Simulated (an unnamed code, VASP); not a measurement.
## One calculation of Eu, two programs

```xyz
1
Lattice="-2.2755 2.2755 2.2755 2.2755 -2.2755 2.2755 2.2755 2.2755 -2.2755" Properties=species:S:1:pos:R:3 pbc="T T T"
Eu    0.0000    0.0000    0.0000
```

Alike in both runs: task electric field gradients; functional PBE; k mesh 13 × 13 × 13; occupations fermi-dirac, width 0.05 eV; collinear spin.

|  | VASP | unnamed code |
| --- | --- | --- |
| version | VASP 6.6.1 | unnamed code |
| potentials or method | VASP PAW PBE potentials, release 64 (Eu) | PAW with the unnamed code's default frozen-core files, scalar-relativistic |
| plane-wave cutoff (eV) | 520 | 420 |
| valence electrons in the cell | 17 | 17 |

```tsv
	VASP	unnamed code	unnamed code less VASP
pressure (GPa)	-1.5	-1.3	+0.26
net moment per atom (μB)	7.35	7.35	+0.007
size of the moment on the site where the two differ most (μB)	6.70	7.08	+0.385
```

Site moments also hang on the region over which each program counts them.

Spin-orbit coupling is off throughout.
